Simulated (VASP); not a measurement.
# ZrS4 (Pm-3m) in VASP: single point with PBE

Aim: the single point of ZrS4 with PBE.

All numbers are computed with VASP 6.6.1; they aren't measurements. Logs are shortened: lines on timing, memory, paths and dates and some standing lists are left out, and cuts for length are marked.

**1. The cell of the first run**

The structure is cubic, space group Pm-3m (No. 221). The conventional cell has a = 4.960 Å, b = 4.960 Å, c = 4.960 Å, α = 90.00°, β = 90.00°, γ = 90.00°. Within 3.3 Å of Zr (site symmetry m-3m) lie 6 S at 2.48 Å. S (site symmetry 4/mmm) has 2 Zr at 2.48 Å within 3.3 Å. S (site symmetry m-3m) has 12 S at 3.51 Å and 8 Zr at 4.30 Å within 4.6 Å.

The cell was generated, and may not be a known phase.

**2. Single point, PBE, collinear spin**

INCAR

```
SYSTEM = ZrS4
ALGO     = Normal         ! electronic algorithm
EDIFF    = 1E-6           ! SCF threshold, eV
ENCUT    = 500            ! plane-wave cutoff, eV
GGA      = PE             ! functional
GGA_COMPAT= .FALSE.      
ISIF     = 2              ! what is computed and relaxed
ISMEAR   = 0              ! smearing method
ISPIN    = 2              ! spin polarisation
LASPH    = .TRUE.         ! aspherical terms in the spheres
LCHARG   = .FALSE.        ! write CHGCAR
LMAXMIX  = 4              ! l up to which the mixer works
LORBIT   = 11             ! projections on sites
LREAL    = .FALSE.        ! projectors in reciprocal space
LWAVE    = .FALSE.        ! write WAVECAR
MAGMOM   = 1 0 0 0 0      ! initial moments
NBANDS   = 30             ! bands
NELM     = 200            ! most SCF steps
PREC     = Accurate       ! precision mode
SIGMA    = 0.1            ! smearing width, eV
```

KPOINTS

```
k-points
0
G
  4 4 4
  0 0 0
```

POSCAR

```
ZrS4
1.0
    4.9604588500      0.0000000000      0.0000000000
    0.0000000000      4.9604588500      0.0000000000
    0.0000000000      0.0000000000      4.9604588500
Zr S
1 4
Direct
    0.5000000000      0.5000000000      0.5000000000
    0.0000000000      0.5000000000      0.5000000000
    0.5000000000      0.0000000000      0.5000000000
    0.5000000000      0.5000000000      0.0000000000
    0.0000000000      0.0000000000      0.0000000000
```

Potentials or basis: VASP PAW PBE potentials, release 64 (Zr_sv, S).

Command:

```bash
cat potpaw_PBE.64/Zr_sv/POTCAR potpaw_PBE.64/S/POTCAR > POTCAR
mpirun -np 1 vasp_std > vasp.out
```

OUTCAR:

```text
SYSTEM = ZrS4
   EDIFF = 1E-6
   ENCUT = 500
   GGA = PE
   ISIF = 2
   ISMEAR = 0
   ISPIN = 2
   LASPH = .TRUE.
   LORBIT = 11
   LREAL = .FALSE.
   NELM = 200
   PREC = Accurate

 ion  position               nearest neighbor table
   1  0.500  0.500  0.500-   2 2.48   3 2.48   4 2.48   4 2.48   3 2.48   2 2.48
   2  0.000  0.500  0.500-   1 2.48   1 2.48
   3  0.500  0.000  0.500-   1 2.48   1 2.48
   4  0.500  0.500  0.000-   1 2.48   1 2.48
   5  0.000  0.000  0.000-

  LATTYP: Found a simple cubic cell.
 ALAT       =     4.9604588500

  Lattice vectors:

 A1 = (   4.9604588500,   0.0000000000,   0.0000000000)
 A2 = (   0.0000000000,   4.9604588500,   0.0000000000)
 A3 = (   0.0000000000,   0.0000000000,   4.9604588500)

Analysis of symmetry for initial positions (statically):
=====================================================================
 Subroutine PRICEL returns:
 Original cell was already a primitive cell.

 Routine SETGRP: Setting up the symmetry group for a
 simple cubic supercell.

 Subroutine GETGRP returns: Found 48 space group operations
 (whereof 48 operations were pure point group operations)
 out of a pool of 48 trial point group operations.

The static configuration has the point symmetry O_h .

Analysis of symmetry for dynamics (positions and initial velocities):
=====================================================================
 Subroutine PRICEL returns:
 Original cell was already a primitive cell.

 Routine SETGRP: Setting up the symmetry group for a
 simple cubic supercell.

 Subroutine GETGRP returns: Found 48 space group operations
 (whereof 48 operations were pure point group operations)
 out of a pool of 48 trial point group operations.

The dynamic configuration has the point symmetry O_h .

Analysis of structural, dynamic, and magnetic symmetry:
=====================================================================
 Subroutine PRICEL returns:
 Original cell was already a primitive cell.

 Routine SETGRP: Setting up the symmetry group for a
 simple cubic supercell.

 Subroutine GETGRP returns: Found 48 space group operations
 (whereof 48 operations were pure point group operations)
 out of a pool of 48 trial point group operations.

The overall configuration has the point symmetry O_h .

 Subroutine INISYM returns: Found 48 space group operations
 (whereof 48 operations are pure point group operations),
 and found     1 'primitive' translations

----------------------------------------------------------------------------------------

                                     Primitive cell

  volume of cell :     122.0578

  direct lattice vectors                    reciprocal lattice vectors
     4.960458850  0.000000000  0.000000000     0.201594254  0.000000000  0.000000000
     0.000000000  4.960458850  0.000000000     0.000000000  0.201594254  0.000000000
     0.000000000  0.000000000  4.960458850     0.000000000  0.000000000  0.201594254

  length of vectors
     4.960458850  4.960458850  4.960458850     0.201594254  0.201594254  0.201594254

  position of ions in fractional coordinates (direct lattice)
     0.500000000  0.500000000  0.500000000
     0.000000000  0.500000000  0.500000000
     0.500000000  0.000000000  0.500000000
     0.500000000  0.500000000  0.000000000
     0.000000000  0.000000000  0.000000000

  ion indices of the primitive-cell ions
   primitive index   ion index
                 1           1
                 2           2
                 3           3
                 4           4
                 5           5

----------------------------------------------------------------------------------------

 KPOINTS: k-points

Automatic generation of k-mesh.
 Grid dimensions read from file:
 generate k-points for:    4    4    4

 Generating k-lattice:

  Cartesian coordinates                     Fractional coordinates (reciprocal lattice)
     0.050398563  0.000000000  0.000000000     0.250000000  0.000000000  0.000000000
     0.000000000  0.050398563  0.000000000     0.000000000  0.250000000  0.000000000
     0.000000000  0.000000000  0.050398563     0.000000000  0.000000000  0.250000000

  Length of vectors
     0.050398563  0.050398563  0.050398563

  Shift w.r.t. Gamma in fractional coordinates (k-lattice)
     0.000000000  0.000000000  0.000000000

 Subroutine IBZKPT returns following result:
 ===========================================

 Found     10 irreducible k-points:

 Following reciprocal coordinates:
            Coordinates               Weight
  0.000000  0.000000  0.000000      1.000000
  0.250000  0.000000  0.000000      6.000000
  0.500000  0.000000  0.000000      3.000000
  0.250000  0.250000  0.000000     12.000000
  0.500000  0.250000  0.000000     12.000000
  0.500000  0.500000  0.000000      3.000000
  0.250000  0.250000  0.250000      8.000000
  0.500000  0.250000  0.250000     12.000000
  0.500000  0.500000  0.250000      6.000000
  0.500000  0.500000  0.500000      1.000000
   k-points           NKPTS =     10   k-points in BZ     NKDIM =     10   number of bands    NBANDS=     30
   number of dos      NEDOS =    301   number of ions     NIONS =      5
   total plane-waves  NPLWV =  46656
   dimension x,y,z NGX =    36 NGY =   36 NGZ =   36
   dimension x,y,z NGXF=    72 NGYF=   72 NGZF=   72
   ions per type =               1   4
   NGX,Y,Z   is equivalent  to a cutoff of  12.07, 12.07, 12.07 a.u.
   NGXF,Y,Z  is equivalent  to a cutoff of  24.13, 24.13, 24.13 a.u.
 SYSTEM =  ZrS4
   PREC   = accura    normal or accurate (medium, high low for compatibility)
   ISTART =      0    job   : 0-new  1-cont  2-samecut
   ICHARG =      2    charge: 1-file 2-atom 10-const
   ISPIN  =      2    spin polarized calculation?
   LNONCOLLINEAR =      F non collinear calculations
   LSORBIT =      F    spin-orbit coupling
   LASPH  =      T    aspherical Exc in radial PAW
   ENCUT  =  500.0 eV  36.75 Ry    6.06 a.u.   9.04  9.04  9.04*2*pi/ulx,y,z
   NELM   =    200;   NELMIN=  2; NELMDL= -5     # of ELM steps
   EDIFF  = 0.1E-05   stopping-criterion for ELM
   LREAL  =      F    real-space projection
   EDIFFG = 0.1E-04   stopping-criterion for IOM
   NSW    =      0    number of steps for IOM
   IBRION =     -1    ionic relax: 0-MD 1-quasi-New 2-CG
   NFREE  =      0    steps in history (QN), initial steepest desc. (CG)
   ISIF   =      2    stress and relaxation
   ISYM   =      2    0-nonsym 1-usesym 2-fastsym
   POTIM  = 0.5000    time-step for ionic-motion
   TEBEG  =    0.0;   TEEND  =   0.0 temperature during run
   PSTRESS=    0.0 pullay stress
   NELECT =      36.0000    total number of electrons
   NUPDOWN=      -1.0000    fix difference up-down
   EMIN   =  10.00;   EMAX   =-10.00  energy-range for DOS
   EFERMI =   0.00;   METHOD = LEGACY
   ISMEAR =     0;   SIGMA  =   0.10  broadening in eV -4-tet -1-fermi 0-gaus
   EFERMI_NEDOS =   21; number of points for ismear=-14 and -15
   IALGO  =     38    algorithm
   IMIX   =      4    mixing-type and parameters
     AMIX     =   0.40;   BMIX     =  1.00
     AMIX_MAG =   1.60;   BMIX_MAG =  1.00
  volume/ion in A,a.u.               =      24.41       164.74
  Fermi-wavevector in a.u.,A,eV,Ry     =   1.089734  2.059299 16.157192  1.187520
  Thomas-Fermi vector in A             =   2.225943
   LORBIT       =     11    0 simple, 1 ext, 2 COOP (PROOUT), +10 PAW based schemes
   GGA     = PE    functional components
   LHFCALC =     F    Hartree Fock is set to
   AEXX    =    0.0000 exact exchange contribution
   IVDW    =     0    specifies the selected vdW correction
   LEPSILON=     F    determine dielectric tensor
   LRPA    =     F    only Hartree local field effects (RPA)
 spin polarized calculation
 Gauss-broadening in eV      SIGMA  =   0.10
  energy-cutoff  :      500.00
  volume of cell :      122.06
 maximum number of plane-waves:      3136
   NGX = 19   NGY = 19   NGZ = 19

 number of electron      35.9999995 magnetization      -0.0014958

 number of electron      35.9999995 magnetization       0.0009793

 Free energy of the ion-electron system (eV)
  ---------------------------------------------------
  ext. energy  EPLUGINS =         0.00000000
  ---------------------------------------------------
  free energy    TOTEN  =       -24.62650761 eV

  energy without entropy =      -24.58413232  energy(sigma->0) =      -24.60531996

 E-fermi :   2.9353     XC(G=0):  -9.1921

 val. band max:        2.9193947858   @ k =   0.2500   0.0000   0.0000
 cond. band min:       2.9571335161   @ k =   0.5000   0.2500   0.2500
 fundamental gap:      0.0377387303
 Fermi energy:         2.9353169631

 spin component 1

 k-point     1 :       0.0000    0.0000    0.0000
  band No.  band energies     occupation
      1     -45.6806      1.00000
      2     -23.7721      1.00000
      3     -23.7721      1.00000
      4     -23.7721      1.00000
      5      -9.6873      1.00000
      6      -8.5423      1.00000
[... 319 lines left out ...]
     29      12.0914      0.00000
     30      12.7398      0.00000
 Fermi energy:         2.9353169631

 spin component 2

 k-point     1 :       0.0000    0.0000    0.0000
  band No.  band energies     occupation
      1     -45.6806      1.00000
      2     -23.7721      1.00000
      3     -23.7721      1.00000
      4     -23.7721      1.00000
      5      -9.6871      1.00000
      6      -8.5422      1.00000
[... 319 lines left out ...]
     29      12.0913      0.00000
     30      12.7400      0.00000

------------------------ aborting loop because EDIFF is reached ----------------------------------------

  FORCE on cell =-STRESS in cart. coord.  units (eV):
  Direction    XX          YY          ZZ          XY          YZ          ZX
  --------------------------------------------------------------------------------------
  -------------------------------------------------------------------------------------
  Total        0.0095666      0.0095666      0.0095666     -0.0000000     -0.0000000     -0.0000000
  in kB        0.1255753      0.1255753      0.1255753     -0.0000000     -0.0000000     -0.0000000
  external PRESSURE =       0.1255753 kB  Pullay stress =       0.0000000 kB

 VOLUME and BASIS-vectors are now :
 -----------------------------------------------------------------------------
  energy-cutoff  :      500.00
  volume of cell :      122.06
      direct lattice vectors                 reciprocal lattice vectors
     4.960458850  0.000000000  0.000000000     0.201594254  0.000000000  0.000000000
     0.000000000  4.960458850  0.000000000     0.000000000  0.201594254  0.000000000
     0.000000000  0.000000000  4.960458850     0.000000000  0.000000000  0.201594254

 POSITION                                       TOTAL-FORCE (eV/Angst)
 -----------------------------------------------------------------------------------
      2.48023      2.48023      2.48023         0.000000      0.000000      0.000000
      0.00000      2.48023      2.48023         0.000000      0.000000      0.000000
      2.48023      0.00000      2.48023         0.000000      0.000000      0.000000
      2.48023      2.48023      0.00000         0.000000      0.000000      0.000000
      0.00000      0.00000      0.00000         0.000000      0.000000      0.000000
 -----------------------------------------------------------------------------------
    total drift:                                0.000000      0.000000      0.000000

  FREE ENERGIE OF THE ION-ELECTRON SYSTEM (eV)
  ---------------------------------------------------
  free  energy   TOTEN  =       -24.6265076062 eV

  energy  without entropy=      -24.5841323229  energy(sigma->0) =      -24.60531996

 total charge

# of ion       s       p       d       tot
------------------------------------------
    1        2.183   6.032   1.523   9.738
    2        1.365   2.314   0.000   3.678
    3        1.365   2.314   0.000   3.678
    4        1.365   2.314   0.000   3.678
    5        1.413   2.031   0.000   3.444
--------------------------------------------------
tot          7.690  15.005   1.523  24.217

 magnetization (x)

# of ion       s       p       d       tot
------------------------------------------
    1       -0.000  -0.000   0.000   0.000
    2        0.000   0.000   0.000   0.000
    3        0.000   0.000   0.000   0.000
    4        0.000   0.000   0.000   0.000
    5        0.000   0.001   0.000   0.001
--------------------------------------------------
tot          0.000   0.001   0.000   0.001
```

Wall time 91 s (1 thread of Intel Xeon (Emerald Rapids), shared host); peak memory 0.26 GiB.

Results:

* Free energy: -24.6265 eV
* Pressure: 0.0 GPa
* Band gap on the k mesh: zero (filled and empty bands overlap)
* Net moment: 0.00 μB per cell
* Valence electrons inside the program's atomic spheres: Zr 9.74; S 3.68, 3.44 (each value once)

The gap in the log of VASP goes by the Fermi energy; the results here count the filled bands.